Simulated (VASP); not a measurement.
A run of VASP 6.6.1 is set up as follows.

The input INCAR:

```
SYSTEM = KNaICl
ALGO = Normal
EDIFF = 1E-6
ENCUT = 500
GGA_COMPAT = .False.
ISIF = 2
ISMEAR = 0
LASPH = .True.
LCHARG = .False.
LREAL = .False.
LWAVE = .False.
NBANDS = 23
NELM = 120
PREC = Accurate
SIGMA = 0.05
```

KPOINTS

```
k-points
0
Gamma
  6 6 4
  0 0 0
```

The input POSCAR:

```
KNaICl
1.0
    4.2737736185      0.0000000000      0.0000000000
    0.0000000000      4.2737736185      0.0000000000
    0.0000000000      0.0000000000      5.9337072920
K Na I Cl
1 1 1 1
Direct
    0.5000000000      0.5000000000      0.5000000000
    0.0000000000      0.0000000000      0.0000000000
    0.5000000000      0.5000000000      0.0000000000
    0.0000000000      0.0000000000      0.5000000000
```

Potentials or basis: VASP PAW LDA potentials, release 64 (K_sv, Na_pv, I, Cl).

Command:

```bash
$ cat potpaw_LDA.64/K_sv/POTCAR potpaw_LDA.64/Na_pv/POTCAR potpaw_LDA.64/I/POTCAR potpaw_LDA.64/Cl/POTCAR > POTCAR
$ mpirun -np 1 vasp_std > vasp.out
```

What does it give for the pressure?

3.4 GPa.

Predict the band gap on the k mesh.

4.17 eV.

Stress tensor (GPa, compression positive):
```
1.44 0.00 0.00
0.00 1.44 0.00
0.00 0.00 7.34
```

Caveat: the stress differs along the axes, from 1 to 7 GPa; spin-orbit coupling is left out, which moves the levels of the heavy elements.

The LDA single point behind this (4 atoms in its input) took 42 s of wall time on one MPI rank of Intel Xeon 8481C. The host was shared, so the time is rough.
